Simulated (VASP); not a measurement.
# BC (P6_3/mmc) in VASP: a series of runs, part 2 of 2

VASP 6.6.1.

### Step 4. Single point, PBE+D3(BJ)

INCAR

```
SYSTEM = BC
PREC = Accurate
ENCUT = 600
EDIFF = 1E-6
ISMEAR = 0
SIGMA = 0.1
LREAL = .FALSE.
LASPH = .TRUE.
NELM = 120
ALGO = Normal
ISIF = 2
LWAVE = .FALSE.
LCHARG = .FALSE.
GGA = PE
IVDW = 12
NBANDS = 15
GGA_COMPAT = .FALSE.
```

KPOINTS

```
Automatic mesh
0
G
  6 6 4
  0 0 0
```

POSCAR

```
BC
1.0
    2.7000739625      0.0000000028      0.0000000000
   -1.3500369837      2.3383326422      0.0000000000
    0.0000000000      0.0000000000      5.1075757254
B C
2 2
Direct
    0.0000000000      0.0000000000      0.7500000000
    0.0000000000      0.0000000000      0.2500000000
    0.3333333333      0.6666666667      0.7500000000
    0.6666666667      0.3333333333      0.2500000000
```

Potentials or basis: VASP PAW PBE potentials, release 64 (B, C).

Run with:

```bash
$ cat potpaw_PBE.64/B/POTCAR potpaw_PBE.64/C/POTCAR > POTCAR
$ mpirun -np 1 vasp_std > vasp.out
```

OUTCAR:

```text
SYSTEM = BC
   PREC = Accurate
   ENCUT = 600
   EDIFF = 1E-6
   ISMEAR = 0
   LREAL = .FALSE.
   LASPH = .TRUE.
   NELM = 120
   ISIF = 2
   GGA = PE
   IVDW = 12
 IVDW          = 12

 ion  position               nearest neighbor table
   1  0.000  0.000  0.750-   3 1.56   3 1.56   3 1.56
   2  0.000  0.000  0.250-   4 1.56   4 1.56   4 1.56
   3  0.333  0.667  0.750-   1 1.56   1 1.56   1 1.56
   4  0.667  0.333  0.250-   2 1.56   2 1.56   2 1.56

  LATTYP: Found a hexagonal cell.
 ALAT       =     2.7000739625
 C/A-ratio  =     1.8916428944

  Lattice vectors:

 A1 = (   2.7000739625,   0.0000000028,   0.0000000000)
 A2 = (  -1.3500369837,   2.3383326422,   0.0000000000)
 A3 = (   0.0000000000,   0.0000000000,   5.1075757254)

Analysis of symmetry for initial positions (statically):
=====================================================================
 Subroutine PRICEL returns:
 Original cell was already a primitive cell.

 Routine SETGRP: Setting up the symmetry group for a
 hexagonal supercell.

 Subroutine GETGRP returns: Found 24 space group operations
[... 185 lines left out ...]
      9      13.8332      0.00000
     10      14.3729      0.00000
     11      14.3729      0.00000
     12      14.4750      0.00000
     13      14.4750      0.00000
     14      15.3534      0.00000
[... 347 lines left out ...]
      2      -5.4124      2.00000
      3      -2.2755      2.00000
      4      -2.2755      2.00000
      5      -1.9964      2.00000
      6      -1.9964      2.00000
      7       5.5975      0.00000
      8       5.5975      0.00000
      9       8.0559      0.00000
     10       8.0559      0.00000
     11      15.7422      0.00000
     12      15.7422      0.00000
     13      19.7383      0.00000
     14      19.7383      0.00000
     15      20.6774      0.00000

------------------------ aborting loop because EDIFF is reached ----------------------------------------

 Edisp (eV)   -0.78972

 E8    (eV) :    -0.2466

  FORCE on cell =-STRESS in cart. coord.  units (eV):
  Direction    XX          YY          ZZ          XY          YZ          ZX
  --------------------------------------------------------------------------------------
  -------------------------------------------------------------------------------------
  Total      -0.06492    -0.06492    -0.10549     0.00000     0.00000     0.00000
  in kB      -3.22545    -3.22545    -5.24132     0.00000     0.00000     0.00000
  external pressure =       -3.90 kB  Pullay stress =        0.00 kB

 VOLUME and BASIS-vectors are now :
 -----------------------------------------------------------------------------
  energy-cutoff  :      600.00
  volume of cell :       32.25
      direct lattice vectors                 reciprocal lattice vectors
     2.700073962  0.000000003  0.000000000     0.370360225  0.213827576  0.000000000
    -1.350036984  2.338332642  0.000000000    -0.000000000  0.427655151  0.000000000
     0.000000000  0.000000000  5.107575725     0.000000000  0.000000000  0.195787601

 POSITION                                       TOTAL-FORCE (eV/Angst)
 -----------------------------------------------------------------------------------
      0.00000      0.00000      3.83068        -0.000000      0.000000     -0.000000
      0.00000      0.00000      1.27689         0.000000      0.000000     -0.000000
     -0.00000      1.55889      3.83068         0.000000      0.000000      0.000000
      1.35004      0.77944      1.27689        -0.000000     -0.000000     -0.000000
 -----------------------------------------------------------------------------------
    total drift:                                0.000000     -0.000000     -0.000000

  FREE ENERGIE OF THE ION-ELECTRON SYSTEM (eV)
  ---------------------------------------------------
  free  energy   TOTEN  =       -30.2552908710 eV

  energy  without entropy=      -30.2517217682  energy(sigma->0) =      -30.25350632
```

OSZICAR:

```text
N       E                     dE             d eps       ncg     rms          rms(c)
DAV:   1     0.233135676068E+02    0.23314E+02   -0.71712E+03   630   0.947E+02
DAV:   2    -0.297020004362E+02   -0.53016E+02   -0.47833E+02   874   0.177E+02
DAV:   3    -0.317245882479E+02   -0.20226E+01   -0.19840E+01   861   0.290E+01
DAV:   4    -0.317373096846E+02   -0.12721E-01   -0.12720E-01   714   0.268E+00
DAV:   5    -0.317374238009E+02   -0.11412E-03   -0.11411E-03   840   0.233E-01    0.935E+00
DAV:   6    -0.299289207457E+02    0.18085E+01   -0.13476E+00   798   0.694E+00    0.482E+00
DAV:   7    -0.294686315627E+02    0.46029E+00   -0.78084E-01   812   0.535E+00    0.130E+00
DAV:   8    -0.294650226243E+02    0.36089E-02   -0.36189E-02   777   0.123E+00    0.395E-01
DAV:   9    -0.294655866406E+02   -0.56402E-03   -0.17142E-03   756   0.298E-01    0.571E-02
DAV:  10    -0.294655709655E+02    0.15675E-04   -0.30049E-04   861   0.115E-01    0.202E-02
DAV:  11    -0.294655686365E+02    0.23290E-05   -0.25068E-05   785   0.355E-02    0.797E-03
DAV:  12    -0.294655687238E+02   -0.87290E-07   -0.42483E-06   826   0.136E-02
   1 F= -.30255291E+02 E0= -.30253506E+02  d E =-.356910E-02
```

It took 14 s on 1 thread of Intel Xeon (Emerald Rapids), shared host; peak memory 0.16 GiB.

Results:

```yaml
Free_energy: -30.2553 eV
Pressure: -0.4 GPa
Band_gap_on_the_k_mesh: zero (bands 7 and 8 overlap by 3.01 eV)
Dispersion_energy_per_atom: -0.197 eV
```

Caveat: the k points lie up to 0.45 Å⁻¹ apart, too coarse for converged energies and pressures of a metal.

### Step 5. Overview

| task | spin | cell | gap on the mesh (eV) | pressure (GPa) |
| --- | --- | --- | --- | --- |
| single point | collinear | a = 2.700, b = 2.700, c = 5.108 Å, angles 90.0, 90.0, 120.0°, 4 atoms | none | -0.4 |
| relaxation of cell and atoms | off | relaxed from a = 2.738, b = 2.738, c = 7.140 Å, angles 90.0, 90.0, 120.0°, 4 atoms | none | -0.1 |
| single point | off | a = 2.700, b = 2.700, c = 5.108 Å, angles 90.0, 90.0, 120.0°, 4 atoms | none | -0.4 |

Alike in all rows: level PBE+D3(BJ); potentials or basis VASP PAW PBE potentials, release 64 (B, C); k mesh 6 × 6 × 4; cutoff (eV) 600; smearing gaussian 0.1 eV.

Caveats: all runs use coarse meshes.

Total energies depend on the potentials used, so only differences within one code and one set of settings carry meaning.
